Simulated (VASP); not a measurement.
# ScGaS3 (R-3c) in VASP: notebook, part 2 of 2

VASP 6.6.1.

## (3) Single point, PBE

This run uses another cell than the first one, of 19.66 Å³/atom.

File INCAR:

```
ALGO = Normal
EDIFF = 1E-7
ENCUT = 520
GGA = PE
ISIF = 2
ISMEAR = 0
LASPH = T
LCHARG = F
LREAL = F
LWAVE = F
NBANDS = 53
NELM = 100
PREC = Accurate
SIGMA = 0.1
```

File KPOINTS:

```
k-points
0
Gamma
  4 4 4
```

File POSCAR:

```
ScGaS3
1.0
    3.3046599148      1.9079462914      5.1959492590
   -3.3046599148      1.9079462914      5.1959492590
    0.0000000000     -3.8158925828      5.1959492590
Sc Ga S
2 2 6
Direct
    0.7500000000      0.7500000000      0.7500000000
    0.2500000000      0.2500000000      0.2500000000
    0.5000000000      0.5000000000      0.5000000000
    0.0000000000      0.0000000000      0.0000000000
    0.8728347677      0.2500000000      0.6271652323
    0.6271652323      0.8728347677      0.2500000000
    0.2500000000      0.6271652323      0.8728347677
    0.1271652323      0.7500000000      0.3728347677
    0.3728347677      0.1271652323      0.7500000000
    0.7500000000      0.3728347677      0.1271652323
```

Potentials or basis: VASP PAW PBE potentials, release 64 (Sc_sv, Ga_d, S).

Command:

```sh
> cat potpaw_PBE.64/Sc_sv/POTCAR potpaw_PBE.64/Ga_d/POTCAR potpaw_PBE.64/S/POTCAR > POTCAR
> mpirun -np 1 vasp_std > vasp.out
```

OUTCAR:

```text
EDIFF = 1E-7
   ENCUT = 520
   GGA = PE
   ISIF = 2
   ISMEAR = 0
   LASPH = T
   LREAL = F
   NELM = 100
   PREC = Accurate

 ion  position               nearest neighbor table
   1  0.750  0.750  0.750-   9 2.49   8 2.49  10 2.49
   2  0.250  0.250  0.250-   6 2.49   5 2.49   7 2.49
   3  0.500  0.500  0.500-   5 2.45   8 2.45   7 2.45  10 2.45   9 2.45   6 2.45
   4  0.000  0.000  0.000-   7 2.45  10 2.45   8 2.45   5 2.45   9 2.45   6 2.45
   5  0.873  0.250  0.627-   3 2.45   4 2.45   2 2.49
   6  0.627  0.873  0.250-   3 2.45   4 2.45   2 2.49
   7  0.250  0.627  0.873-   4 2.45   3 2.45   2 2.49
   8  0.127  0.750  0.373-   3 2.45   4 2.45   1 2.49
   9  0.373  0.127  0.750-   3 2.45   4 2.45   1 2.49
  10  0.750  0.373  0.127-   4 2.45   3 2.45   1 2.49

  LATTYP: Found a trigonal (rhomboedric) cell.
 ALAT       =     6.4466212007
 COS(alpha) =     0.4744437120

  Lattice vectors:

 A1 = (   3.3046599148,   1.9079462914,   5.1959492590)
 A2 = (  -3.3046599148,   1.9079462914,   5.1959492590)
[... 190 lines left out ...]
  band No.  band energies     occupation
      1     -45.3870      2.00000
      2     -45.3865      2.00000
      3     -24.0933      2.00000
      4     -24.0897      2.00000
      5     -23.9306      2.00000
      6     -23.9306      2.00000
[... 717 lines left out ...]
     52       7.5548      0.00000
     53       7.5548      0.00000

------------------------ aborting loop because EDIFF is reached ----------------------------------------

  FORCE on cell =-STRESS in cart. coord.  units (eV):
  Direction    XX          YY          ZZ          XY          YZ          ZX
  --------------------------------------------------------------------------------------
  -------------------------------------------------------------------------------------
  Total       -0.0247328     -0.0247328      0.0406186      0.0000000     -0.0000000      0.0000000
  in kB       -0.2015925     -0.2015925      0.3310753      0.0000000     -0.0000000      0.0000000
  external PRESSURE =      -0.0240366 kB  Pullay stress =       0.0000000 kB

 VOLUME and BASIS-vectors are now :
 -----------------------------------------------------------------------------
  energy-cutoff  :      520.00
  volume of cell :      196.57
      direct lattice vectors                 reciprocal lattice vectors
     3.304659915  1.907946291  5.195949259     0.151301499  0.087353961  0.064152538
    -3.304659915  1.907946291  5.195949259    -0.151301499  0.087353961  0.064152538
     0.000000000 -3.815892583  5.195949259     0.000000000 -0.174707923  0.064152538

 POSITION                                       TOTAL-FORCE (eV/Angst)
 -----------------------------------------------------------------------------------
      0.00000      0.00000     11.69089        -0.000000      0.000000     -0.000000
      0.00000      0.00000      3.89696        -0.000000      0.000000     -0.000000
      0.00000      0.00000      7.79392        -0.000000      0.000000     -0.000000
      0.00000      0.00000      0.00000        -0.000000      0.000000     -0.000000
      2.05826     -0.25089      9.09291         0.005112      0.008855     -0.000000
     -0.81185      1.90795      9.09291        -0.010224      0.000000     -0.000000
     -1.24640     -1.65706      9.09291         0.005112     -0.008855     -0.000000
     -2.05826      0.25089      6.49494        -0.005112     -0.008855     -0.000000
      0.81185     -1.90795      6.49494         0.010224      0.000000      0.000000
      1.24640      1.65706      6.49494        -0.005112      0.008855     -0.000000
 -----------------------------------------------------------------------------------
    total drift:                                0.000000      0.000000     -0.000000

  FREE ENERGIE OF THE ION-ELECTRON SYSTEM (eV)
  ---------------------------------------------------
  free  energy   TOTEN  =       -52.3780792475 eV

  energy  without entropy=      -52.3780547461  energy(sigma->0) =      -52.37806700
```

stdout:

```text
POSCAR found type information on POSCAR ScGaS
 POSCAR found :  3 types and      10 ions
 scaLAPACK will be used
 LDA part: xc-table for (Slater+PW92), standard interpolation
 POSCAR, INCAR and KPOINTS ok, starting setup
 FFT: planning ... GRIDC
 FFT: planning ... GRID_SOFT
 FFT: planning ... GRID
 WAVECAR not read
 entering main loop
```

Wall time 3.4 min (1 thread of Intel Xeon (Emerald Rapids), shared host); peak memory 0.39 GiB.

What came out:

* Free energy: -52.3781 eV
* Pressure: 0.0 GPa
* Largest force: 0.010 eV/Å
* Band gap on the k mesh: 0.42 eV

Forces in eV/Å, atoms in the order of the input:
```
Sc   0.000  0.000  0.000
Sc   0.000  0.000  0.000
Ga   0.000  0.000  0.000
Ga   0.000  0.000  0.000
S    0.005  0.009  0.000
S   -0.010  0.000  0.000
S    0.005 -0.009  0.000
S   -0.005 -0.009  0.000
S    0.010  0.000  0.000
S   -0.005  0.009  0.000
```

Caveat: semilocal functionals underestimate gaps, and a narrow one can read as zero. A k mesh can miss the band edges.

## (4) Single point, PBE

This run uses another cell than the first one, of 19.66 Å³/atom.

File INCAR:

```
SYSTEM = ScGaS3
PREC = Accurate
ENCUT = 520
EDIFF = 1E-6
ISMEAR = 0
SIGMA = 0.02
LREAL = .FALSE.
LASPH = .TRUE.
NELM = 100
ALGO = Normal
ISIF = 2
LWAVE = .FALSE.
LCHARG = .FALSE.
GGA = PE
NBANDS = 53
```

File KPOINTS:

```
regular mesh
0
G
  6 6 6
  0 0 0
```

File POSCAR:

```
ScGaS3
1.0
    3.3029705643      1.9069709444      5.2017417553
   -3.3029705643      1.9069709444      5.2017417553
    0.0000000000     -3.8139418888      5.2017417553
Sc Ga S
2 2 6
Direct
    0.7500000000      0.7500000000      0.7500000000
    0.2500000000      0.2500000000      0.2500000000
    0.5000000000      0.5000000000      0.5000000000
    0.0000000000      0.0000000000      0.0000000000
    0.8732621047      0.2500000000      0.6267378953
    0.6267378953      0.8732621047      0.2500000000
    0.2500000000      0.6267378953      0.8732621047
    0.1267378953      0.7500000000      0.3732621047
    0.3732621047      0.1267378953      0.7500000000
    0.7500000000      0.3732621047      0.1267378953
```

Command:

```sh
> cat potpaw_PBE.64/Sc_sv/POTCAR potpaw_PBE.64/Ga_d/POTCAR potpaw_PBE.64/S/POTCAR > POTCAR
> mpirun -np 1 vasp_std > vasp.out
```

Run time: 8.4 min. Hardware: 1 thread of Intel Xeon (Emerald Rapids), shared host; peak memory 0.5 GiB.

The run converged. Its results:

| Quantity | Value |
| --- | --- |
| Free energy | -52.3796 eV |
| Pressure | 0.1 GPa |
| Largest force | 0.018 eV/Å |
| Band gap on the k mesh | 0.42 eV |

Forces in eV/Å, atoms in the order of the input:
```
Sc   0.000  0.000  0.000
Sc   0.000  0.000  0.000
Ga   0.000  0.000  0.000
Ga   0.000  0.000  0.000
S   -0.009 -0.016  0.000
S    0.018  0.000  0.000
S   -0.009  0.016  0.000
S    0.009  0.016  0.000
S   -0.018  0.000  0.000
S    0.009 -0.016  0.000
```

Stress tensor (GPa, compression positive):
```
0.12 0.00 0.00
0.00 0.12 0.00
0.00 0.00 0.00
```

Levels at points of the mesh, in eV from the valence-band top:
```tsv
k point	band 38	band 39	band 40	band 41	band 42	band 43	band 44	band 45	band 46	band 47
(0.00, 0.00, 0.00)	-0.97	-0.97	-0.94	-0.94	0.00	0.42	1.45	1.65	1.65	1.76
(0.50, 0.00, 0.00)	-1.84	-1.39	-1.39	-0.64	-0.64	1.14	1.14	1.62	1.62	1.87
(0.50, 0.50, 0.00)	-2.03	-1.70	-1.09	-1.07	-0.66	0.93	1.43	1.46	1.48	1.71
(0.50, 0.50, 0.50)	-2.24	-1.78	-1.78	-1.78	-1.78	1.87	1.87	1.94	1.94	1.94
```

Caveat: semilocal functionals underestimate gaps, and a narrow one can read as zero. A k mesh can miss the band edges.

## (5) Overview

```tsv
cell	k mesh	smearing	gap on the mesh (eV)	pressure (GPa)	largest force (eV/Å)
a = 6.403 Å, angles 60.0°, 10 atoms, atomic positions A	4 × 4 × 4	gaussian 0.1 eV	0.71	5.3	1.81
a = 6.447 Å, angles 61.7°, 10 atoms, atomic positions B	4 × 4 × 4	gaussian 0.1 eV	0.42	0.0	0.01
a = 6.450 Å, angles 61.6°, 10 atoms, atomic positions C	6 × 6 × 6	gaussian 0.02 eV	0.42	0.1	0.02
```

Alike in all rows: task single point; level PBE; potentials or basis VASP PAW PBE potentials, release 64 (Sc_sv, Ga_d, S); no spin polarisation; cutoff (eV) 520.

Caveats: semilocal functionals underestimate gaps, and a narrow one can read as zero; the cell stands under pressure (at least some runs); forces of over 1 eV/Å act on the atoms, so gaps and moduli don't describe the material at rest (at least some runs).

Total energies depend on the potentials used, so only differences within one code and one set of settings carry meaning.
